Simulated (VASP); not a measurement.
Input of a VASP 6.6.1 run:

The input INCAR:

```
ALGO = Normal
EDIFF = 1E-6
ENCUT = 520
GGA = PS
ISIF = 2
ISMEAR = 0
LASPH = True
LCHARG = True
LELF = True
LREAL = False
LVHAR = True
LWAVE = False
NBANDS = 15
NELM = 100
PREC = Accurate
SIGMA = 0.05
```

File KPOINTS:

```
k-points
0
Gamma
  8 8 8
```

POSCAR

```
RaS
1.0
    3.8959729928      0.0000000000      0.0000000000
    0.0000000000      3.8959729928      0.0000000000
    0.0000000000      0.0000000000      3.8959729928
Ra S
1 1
Direct
    0.0000000000      0.0000000000      0.0000000000
    0.5000000000      0.5000000000      0.5000000000
```

Potentials or basis: VASP PAW PBE potentials, release 64 (Ra_sv, S).

The run is started by

```console
$ cat potpaw_PBE.64/Ra_sv/POTCAR potpaw_PBE.64/S/POTCAR > POTCAR
$ mpirun -np 1 vasp_std > vasp.out
```

(1) What does it give for the pressure?

(2) Predict the band gap on the k mesh.

Results:

(1) -0.9 GPa.

(2) 1.73 eV.

Caveat: the PAW data sets were made with another functional, which shifts forces and pressure a little; spin-orbit coupling is left out, which moves the levels of the heavy elements.

Cost: the PBEsol single point behind this (2 atoms in its input) took 18 s of wall time on one MPI rank of AMD EPYC 9R45 (Zen 5). The host was shared with other jobs, which can slow a run.
